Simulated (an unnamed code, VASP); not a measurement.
# Na: VASP beside the unnamed code

```xyz
2
Lattice="3.7670 0.0000 0.0000 -1.8835 3.2623 0.0000 0.0000 0.0000 6.1540" Properties=species:S:1:pos:R:3 pbc="T T T"
Na    0.0000    1.7249    1.3135
Na    1.8835    1.0874    4.6155
```

Alike in both runs: task single point; functional r2SCAN; k mesh 12 × 12 × 8; occupations gaussian, width 0.15 eV; no spin polarisation.

|  | VASP | unnamed code |
| --- | --- | --- |
| version | VASP 6.6.1 | unnamed code |
| potentials or method | VASP PAW PBE potentials, release 64 (Na_pv) | scalar-relativistic, plane waves, PAW |
| plane-wave cutoff (eV) | 520 | 500 |
| valence electrons in the cell | 14 | 18 |

```csv
,VASP,unnamed code,unnamed code less VASP
gap on the k mesh at the Fermi level (eV),none,none,-
pressure (GPa),0.1,0.1,-0.02
"traceless stress, the component that is largest in VASP (GPa)",-0.41,-0.45,-0.036
rms of the force components (eV/Å),0.110,0.109,-0.0011
```

VASP's potentials were made for PBE, not for r2SCAN. Atom by atom the forces differ by 0.005 eV/Å (rms over components). A gap of «none» marks a metal or a gap that the smearing closes. With one functional, cell and mesh, what is left measures potentials, basis and numerics. VASP's potentials hold 14 valence electrons a cell and the unnamed code's 18, so a difference there can come from the potentials and not from the codes.

How long it took:

- unnamed code: 27 s of wall time on 1 thread of an Arm Neoverse V2, started by `dft run input.yaml --threads 1 --pin off --max-ram 2560MiB --backend cpu --events-out ev --progress --plain --runs-dir out`.

Each time is that of a single run on a shared host, so it is rough. A time includes anything else that the run computed. The unnamed code was a development build. These times show the scale of the cost.
